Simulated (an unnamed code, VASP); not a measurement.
# CdF2: VASP beside the unnamed code

```xyz
3
Lattice="0.0000 2.7485 2.7485 2.7485 0.0000 2.7485 2.7485 2.7485 0.0000" Properties=species:S:1:pos:R:3 pbc="T T T"
Cd    0.0000    0.0000    0.0000
F     1.3742    1.3742    1.3742
F     4.1227    4.1227    4.1227
```

Alike in both runs: task relaxation of the atoms; functional r2SCAN; k mesh 10 × 10 × 10; occupations fermi-dirac, width 0.02 eV; no spin polarisation.

|  | VASP | unnamed code |
| --- | --- | --- |
| version | VASP 6.6.1 | unnamed code |
| potentials or method | VASP PAW PBE potentials, release 64 (Cd, F) | PAW plane waves |
| plane-wave cutoff (eV) | 520 | 500 |
| valence electrons in the cell | 26 | 34 |

The unnamed code gave:

```
gap on the k mesh at the Fermi level, each at its own relaxed structure (eV) : 3.58
```

Problem. Which values does VASP return?

Solution. gap on the k mesh at the Fermi level, each at its own relaxed structure (eV): 3.54.

VASP's potentials were made for PBE, not for r2SCAN. VASP's potentials hold 26 valence electrons a cell and the unnamed code's 34, so a difference there can come from the potentials and not from the codes. The unnamed code's warnings: stress scf threshold loose.

Noted on VASP's run: the relaxation stopped at its first step, so nothing moved.

Time and hardware:

- unnamed code: 7.7 s of wall time on 2 threads of an Intel Xeon Platinum 8488C (Sapphire Rapids), started by `dft run input.yaml --threads 2 --pin off --max-ram 5632MiB --backend cpu --events-out ev --progress --plain --runs-dir out`.

Each run was timed once on a host shared with other jobs, which can slow it. The unnamed code's time covers its whole relaxation. The unnamed code was a development build.
